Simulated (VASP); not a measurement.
Write the native input for VASP 6.6.1 that does the following.

```yaml
Task: single point
Functional: LDA
Potentials_or_basis: VASP PAW LDA potentials, release 64 (Mg, Tl_d, F)
Cutoff: 600 eV
k_mesh: 6 × 6 × 6
Occupations: gaussian, width 0.05 eV
Spin: no spin polarisation
Dipole_correction: no
Further_INCAR_settings: ALGO = Normal; EDIFF = 1e-06; NBANDS = 26
```

The structure of MgTlF3 lies in POSCAR:

```
MgTlF3
1.0
    4.0770448788      0.0000000000      0.0000000000
    0.0000000000      2.8833051627      2.8815432066
    0.0000000000     -2.8833051627      2.8815432066
Mg Tl F
1 1 3
Direct
    0.0000000000      0.4992220600      0.4992220600
    0.5000000000      0.9977499800      0.9977499800
    0.5000000000      0.4974076800      0.4974076800
    0.0000000000      0.9982649700      0.4973646300
    0.0000000000      0.4973646300      0.9982649700
```

These files were run (other wordings do the same):

INCAR

```
SYSTEM = MgTlF3
PREC = Accurate
ENCUT = 600
EDIFF = 1E-6
ISMEAR = 0
SIGMA = 0.05
LREAL = .FALSE.
LASPH = .TRUE.
NELM = 120
ALGO = Normal
ISIF = 2
LWAVE = .FALSE.
LCHARG = .FALSE.
NBANDS = 26
GGA_COMPAT = .FALSE.
```

KPOINTS

```
Automatic mesh
0
G
  6 6 6
  0 0 0
```

Potentials or basis: VASP PAW LDA potentials, release 64 (Mg, Tl_d, F).

Launch:

```console
$ cat potpaw_LDA.64/Mg/POTCAR potpaw_LDA.64/Tl_d/POTCAR potpaw_LDA.64/F/POTCAR > POTCAR
$ mpirun -np 1 vasp_std > vasp.out
```

Results of the run:

```yaml
Pressure: -5.4 GPa
Largest_force: 0.046 eV/Å
Band_gap_on_the_k_mesh: 3.98 eV (least direct gap 3.99 eV)
```

Caveat: the cell stands under tension; spin-orbit coupling is left out, which moves the levels of the heavy elements.

Wall time 92 s on 1 thread of Intel Xeon 8481C, on a shared host, peak memory 0.25 GiB.
